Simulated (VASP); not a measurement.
# MgO (Fm-3m) in VASP: single point with LDA

Aim: the single point of MgO with LDA.

Everything below comes from runs of VASP 6.6.1. Logs are shortened: lines on timing, memory, paths and dates and some standing lists are left out, and cuts for length are marked.

## Step 1: The cell of the first run

Symmetry: Fm-3m, No. 225, cubic system. Conventional cell: a = 4.220 Å, b = 4.220 Å, c = 4.220 Å, α = 90.00°, β = 90.00°, γ = 90.00°. Within 2.8 Å of Mg (site symmetry m-3m) lie 6 O at 2.11 Å. O (site symmetry m-3m) has 6 Mg at 2.11 Å within 2.8 Å.

## Step 2: Single point, LDA

INCAR reads:

```
ALGO = Normal
EDIFF = 1E-6
ENCUT = 840
GGA = CA
GGA_COMPAT = F
ISIF = 2
ISMEAR = 0
LASPH = T
LCHARG = F
LREAL = F
LWAVE = F
NBANDS = 15
NELM = 120
PREC = Accurate
SIGMA = 0.1
```

KPOINTS reads:

```
k-points
0
Gamma
  8 8 8
```

POSCAR reads:

```
MgO
1.0
    0.0000000000      2.1100000000      2.1100000000
    2.1100000000      0.0000000000      2.1100000000
    2.1100000000      2.1100000000      0.0000000000
Mg O
1 1
Direct
    0.0000000000      0.0000000000      0.0000000000
    0.5000000000      0.5000000000      0.5000000000
```

Potentials or basis: VASP PAW LDA potentials, release 64 (Mg_sv, O).

Run with:

```bash
> cat potpaw_LDA.64/Mg_sv/POTCAR potpaw_LDA.64/O/POTCAR > POTCAR
> mpirun -np 1 vasp_std > vasp.out
```

OUTCAR:

```text
EDIFF = 1E-6
   ENCUT = 840
   GGA = CA
   ISIF = 2
   ISMEAR = 0
   LASPH = T
   LREAL = F
   NELM = 120
   PREC = Accurate

 ion  position               nearest neighbor table
   1  0.000  0.000  0.000-   2 2.11   2 2.11   2 2.11   2 2.11   2 2.11   2 2.11
   2  0.500  0.500  0.500-   1 2.11   1 2.11   1 2.11   1 2.11   1 2.11   1 2.11

  LATTYP: Found a face centered cubic cell.
 ALAT       =     4.2200000000

  Lattice vectors:

 A1 = (   0.0000000000,   2.1100000000,   2.1100000000)
 A2 = (   2.1100000000,   0.0000000000,   2.1100000000)
 A3 = (   2.1100000000,   2.1100000000,   0.0000000000)

Analysis of symmetry for initial positions (statically):
=====================================================================
 Subroutine PRICEL returns:
 Original cell was already a primitive cell.

 Routine SETGRP: Setting up the symmetry group for a
 face centered cubic supercell.

 Subroutine GETGRP returns: Found 48 space group operations
 (whereof 48 operations were pure point group operations)
 out of a pool of 48 trial point group operations.

The static configuration has the point symmetry O_h .

Analysis of symmetry for dynamics (positions and initial velocities):
=====================================================================
 Subroutine PRICEL returns:
 Original cell was already a primitive cell.

 Routine SETGRP: Setting up the symmetry group for a
 face centered cubic supercell.

 Subroutine GETGRP returns: Found 48 space group operations
 (whereof 48 operations were pure point group operations)
 out of a pool of 48 trial point group operations.

The dynamic configuration has the point symmetry O_h .

 Subroutine INISYM returns: Found 48 space group operations
 (whereof 48 operations are pure point group operations),
 and found     1 'primitive' translations

----------------------------------------------------------------------------------------

                                     Primitive cell

  volume of cell :      18.7879

  direct lattice vectors                    reciprocal lattice vectors
     0.000000000  2.110000000  2.110000000    -0.236966825  0.236966825  0.236966825
     2.110000000  0.000000000  2.110000000     0.236966825 -0.236966825  0.236966825
     2.110000000  2.110000000  0.000000000     0.236966825  0.236966825 -0.236966825

  length of vectors
     2.983990617  2.983990617  2.983990617     0.410438580  0.410438580  0.410438580

  position of ions in fractional coordinates (direct lattice)
     0.000000000  0.000000000  0.000000000
     0.500000000  0.500000000  0.500000000

  ion indices of the primitive-cell ions
   primitive index   ion index
                 1           1
                 2           2

----------------------------------------------------------------------------------------

 KPOINTS: k-points

Automatic generation of k-mesh.
 Grid dimensions read from file:
 generate k-points for:    8    8    8

 Generating k-lattice:

  Cartesian coordinates                     Fractional coordinates (reciprocal lattice)
    -0.029620853  0.029620853  0.029620853     0.125000000  0.000000000  0.000000000
     0.029620853 -0.029620853  0.029620853     0.000000000  0.125000000  0.000000000
     0.029620853  0.029620853 -0.029620853     0.000000000  0.000000000  0.125000000

  Length of vectors
     0.051304822  0.051304822  0.051304822

  Shift w.r.t. Gamma in fractional coordinates (k-lattice)
     0.000000000  0.000000000  0.000000000

 Subroutine IBZKPT returns following result:
 ===========================================

 Found     29 irreducible k-points:

 Following reciprocal coordinates:
            Coordinates               Weight
  0.000000  0.000000  0.000000      1.000000
  0.125000  0.000000  0.000000      8.000000
  0.250000  0.000000  0.000000      8.000000
  0.375000  0.000000  0.000000      8.000000
  0.500000  0.000000  0.000000      4.000000
  0.125000  0.125000  0.000000      6.000000
[... 16 lines left out ...]
  0.500000  0.250000  0.125000     48.000000
 -0.375000  0.250000  0.125000     24.000000
 [... further k-points ...]
   k-points           NKPTS =     29   k-points in BZ     NKDIM =     29   number of bands    NBANDS=     15
   number of dos      NEDOS =    301   number of ions     NIONS =      2
   total plane-waves  NPLWV =  21952
   dimension x,y,z NGX =    28 NGY =   28 NGZ =   28
   dimension x,y,z NGXF=    56 NGYF=   56 NGZF=   56
   ions per type =               1   1
   NGX,Y,Z   is equivalent  to a cutoff of  15.60, 15.60, 15.60 a.u.
   NGXF,Y,Z  is equivalent  to a cutoff of  31.20, 31.20, 31.20 a.u.
 SYSTEM =  unknown system
   PREC   = accura    normal or accurate (medium, high low for compatibility)
   ISTART =      0    job   : 0-new  1-cont  2-samecut
   ICHARG =      2    charge: 1-file 2-atom 10-const
   ISPIN  =      1    spin polarized calculation?
   LNONCOLLINEAR =      F non collinear calculations
   LSORBIT =      F    spin-orbit coupling
   LASPH  =      T    aspherical Exc in radial PAW
   ENCUT  =  840.0 eV  61.74 Ry    7.86 a.u.   7.05  7.05  7.05*2*pi/ulx,y,z
   NELM   =    120;   NELMIN=  2; NELMDL= -5     # of ELM steps
   EDIFF  = 0.1E-05   stopping-criterion for ELM
   LREAL  =      F    real-space projection
   EDIFFG = 0.1E-04   stopping-criterion for IOM
   NSW    =      0    number of steps for IOM
   IBRION =     -1    ionic relax: 0-MD 1-quasi-New 2-CG
   NFREE  =      0    steps in history (QN), initial steepest desc. (CG)
   ISIF   =      2    stress and relaxation
   ISYM   =      2    0-nonsym 1-usesym 2-fastsym
   POTIM  = 0.5000    time-step for ionic-motion
   TEBEG  =    0.0;   TEEND  =   0.0 temperature during run
   PSTRESS=    0.0 pullay stress
   NELECT =      16.0000    total number of electrons
   NUPDOWN=      -1.0000    fix difference up-down
   EMIN   =  10.00;   EMAX   =-10.00  energy-range for DOS
   EFERMI =   0.00;   METHOD = LEGACY
   ISMEAR =     0;   SIGMA  =   0.10  broadening in eV -4-tet -1-fermi 0-gaus
   EFERMI_NEDOS =   21; number of points for ismear=-14 and -15
   IALGO  =     38    algorithm
   IMIX   =      4    mixing-type and parameters
     AMIX     =   0.40;   BMIX     =  1.00
     AMIX_MAG =   1.60;   BMIX_MAG =  1.00
  volume/ion in A,a.u.               =       9.39        63.39
  Fermi-wavevector in a.u.,A,eV,Ry     =   1.551752  2.932386 32.761943  2.407935
  Thomas-Fermi vector in A             =   2.656226
   LORBIT       =      0    0 simple, 1 ext, 2 COOP (PROOUT), +10 PAW based schemes
   GGA     = CA    functional components
   LHFCALC =     F    Hartree Fock is set to
   AEXX    =    0.0000 exact exchange contribution
   IVDW    =     0    specifies the selected vdW correction
   LEPSILON=     F    determine dielectric tensor
   LRPA    =     F    only Hartree local field effects (RPA)
 non-spin polarized calculation
 Gauss-broadening in eV      SIGMA  =   0.10
  energy-cutoff  :      840.00
  volume of cell :       18.79
 maximum number of plane-waves:      1056
   NGX = 15   NGY = 15   NGZ = 15

 number of electron      15.9999995 magnetization

 Free energy of the ion-electron system (eV)
  ---------------------------------------------------
  ext. energy  EPLUGINS =         0.00000000
  ---------------------------------------------------
  free energy    TOTEN  =       -13.22104523 eV

  energy without entropy =      -13.22104523  energy(sigma->0) =      -13.22104523

 E-fermi :   3.0678     XC(G=0): -11.9039

 val. band max:        2.5395791383   @ k =   0.0000   0.0000   0.0000
 cond. band min:       7.1532504137   @ k =   0.0000   0.0000   0.0000
 fundamental gap:      4.6136712754
 Fermi energy:         3.0678495748

 k-point     1 :       0.0000    0.0000    0.0000
  band No.  band energies     occupation
      1     -68.8160      2.00000
      2     -36.2777      2.00000
      3     -36.2777      2.00000
      4     -36.2777      2.00000
      5     -14.4159      2.00000
      6       2.5396      2.00000
      7       2.5396      2.00000
      8       2.5396      2.00000
      9       7.1533      0.00000
     10      18.0388      0.00000
     11      18.0388      0.00000
     12      18.0388      0.00000
     13      22.0507      0.00000
     14      23.6796      0.00000
     15      23.6796      0.00000

 k-point     2 :       0.1250    0.0000    0.0000
  band No.  band energies     occupation
      1     -68.8144      2.00000
      2     -36.2908      2.00000
      3     -36.2790      2.00000
      4     -36.2790      2.00000
      5     -14.2429      2.00000
      6       1.5778      2.00000
      7       2.4351      2.00000
      8       2.4351      2.00000
      9       8.0596      0.00000
     10      16.3917      0.00000
     11      18.3929      0.00000
     12      18.3929      0.00000
     13      22.6834      0.00000
     14      22.6834      0.00000
     15      24.1310      0.00000

 k-point     3 :       0.2500    0.0000    0.0000
  band No.  band energies     occupation
      1     -68.8113      2.00000
      2     -36.3225      2.00000
      3     -36.2822      2.00000
      4     -36.2822      2.00000
      5     -13.7932      2.00000
      6      -0.1404      2.00000
      7       2.1943      2.00000
      8       2.1943      2.00000
      9       9.4767      0.00000
     10      14.8635      0.00000
     11      18.8645      0.00000
     12      18.8645      0.00000
     13      22.2938      0.00000
     14      22.2938      0.00000
     15      24.1450      0.00000

 k-point     4 :       0.3750    0.0000    0.0000
  band No.  band energies     occupation
      1     -68.8081      2.00000
      2     -36.3537      2.00000
      3     -36.2855      2.00000
      4     -36.2855      2.00000
      5     -13.2844      2.00000
      6      -1.5669      2.00000
      7       1.9679      2.00000
      8       1.9679      2.00000
      9      10.1604      0.00000
     10      14.6675      0.00000
     11      18.6683      0.00000
     12      18.6683      0.00000
     13      23.3785      0.00000
     14      23.5958      0.00000
     15      23.5958      0.00000
[... 307 lines left out ...]
 k-point    22 :       0.3750    0.2500    0.1250
  band No.  band energies     occupation
      1     -68.8090      2.00000
      2     -36.3288      2.00000
      3     -36.2980      2.00000
      4     -36.2871      2.00000
      5     -13.4787      2.00000
      6      -0.4981      2.00000
      7       1.3766      2.00000
      8       1.9176      2.00000
      9      10.8615      0.00000
     10      13.7893      0.00000
     11      17.2757      0.00000
     12      19.7150      0.00000
     13      20.3161      0.00000
     14      24.5942      0.00000
     15      27.9081      0.00000

 k-point    23 :       0.5000    0.2500    0.1250
  band No.  band energies     occupation
      1     -68.8063      2.00000
      2     -36.3452      2.00000
      3     -36.3064      2.00000
      4     -36.2916      2.00000
      5     -13.0839      2.00000
      6      -1.1995      2.00000
      7       0.7975      2.00000
      8       1.6623      2.00000
      9      11.8367      0.00000
     10      13.9578      0.00000
     11      16.1271      0.00000
     12      19.3125      0.00000
     13      21.8719      0.00000
     14      24.5603      0.00000
     15      28.1233      0.00000

 k-point    24 :      -0.3750    0.2500    0.1250
  band No.  band energies     occupation
      1     -68.8052      2.00000
      2     -36.3524      2.00000
      3     -36.3086      2.00000
      4     -36.2942      2.00000
      5     -12.9081      2.00000
      6      -1.4997      2.00000
      7       0.5894      2.00000
      8       1.5417      2.00000
      9      12.0065      0.00000
     10      14.4913      0.00000
     11      15.7036      0.00000
     12      19.0703      0.00000
     13      22.7312      0.00000
     14      24.2123      0.00000
     15      28.2619      0.00000

 [... further k-points ...]
[... 5 lines left out ...]
  --------------------------------------------------------------------------------------
  -------------------------------------------------------------------------------------
  Total       -0.7483238     -0.7483238     -0.7483238      0.0000000     -0.0000000      0.0000000
  in kB      -63.8150042    -63.8150042    -63.8150042      0.0000000     -0.0000000      0.0000000
  external PRESSURE =     -63.8150042 kB  Pullay stress =       0.0000000 kB

 VOLUME and BASIS-vectors are now :
 -----------------------------------------------------------------------------
  energy-cutoff  :      840.00
  volume of cell :       18.79
      direct lattice vectors                 reciprocal lattice vectors
     0.000000000  2.110000000  2.110000000    -0.236966825  0.236966825  0.236966825
     2.110000000  0.000000000  2.110000000     0.236966825 -0.236966825  0.236966825
     2.110000000  2.110000000  0.000000000     0.236966825  0.236966825 -0.236966825

 POSITION                                       TOTAL-FORCE (eV/Angst)
 -----------------------------------------------------------------------------------
      0.00000      0.00000      0.00000         0.000000      0.000000      0.000000
      2.11000      2.11000      2.11000        -0.000000     -0.000000     -0.000000
 -----------------------------------------------------------------------------------
    total drift:                                0.000000      0.000000      0.000000

  FREE ENERGIE OF THE ION-ELECTRON SYSTEM (eV)
  ---------------------------------------------------
  free  energy   TOTEN  =       -13.2210452277 eV

  energy  without entropy=      -13.2210452277  energy(sigma->0) =      -13.22104523
```

Run time: 7.5 s. Hardware: 1 thread of Intel Xeon Platinum 8488C (Sapphire Rapids), shared host; peak memory 0.14 GiB.

Results:

```
Free energy            : -13.2210 eV
Pressure               : -6.4 GPa
Band gap on the k mesh : 4.61 eV
```

Caveat: the cell stands under tension.
